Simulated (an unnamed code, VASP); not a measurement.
## SiBiS in VASP and in the unnamed code

```
Si Bi S
1.0
     3.52147    0.00000    0.00000
     0.00000    3.52147    0.00000
     0.00000    0.00000    5.75008
Si Bi S
1 1 1
Direct
  0.00000 0.00000 0.50000
  0.50000 0.50000 0.00000
  0.50000 0.50000 0.50000
```

Alike in both runs: task relaxation of cell and atoms; functional PBE; k mesh 14 × 14 × 8; occupations gaussian, width 0.1 eV; no spin polarisation.

```csv
,VASP,unnamed code
version,VASP 6.6.1,unnamed code
potentials or method,"VASP PAW PBE potentials, release 64 (Si, Bi_d, S)","scalar-relativistic, plane waves, PAW"
plane-wave cutoff (eV),600,420
valence electrons in the cell,25,25
```

```tsv
	VASP	unnamed code	unnamed code less VASP
gap on the k mesh at the Fermi level, each at its own relaxed structure (eV)	none	none	-
relaxed volume (Å³/atom)	24.11	24.12	+0.016
relaxed length of the cell vector where the two differ most in proportion (Å)	5.729	5.732	+0.0029
```

A gap of «none» marks a metal or a gap that the smearing closes.

Neither program's run includes spin-orbit coupling.

How long it took:

- unnamed code: 63 s of wall time on 1 thread of an Arm Neoverse V1, started by `dft run input.yaml --threads 1 --pin off --max-ram 2560MiB --backend cpu --events-out ev --progress --plain --runs-dir out`.

Each run was timed once on a shared host, so it is rough. The unnamed code's time covers its whole relaxation, of 5 steps. The unnamed code was a development build.
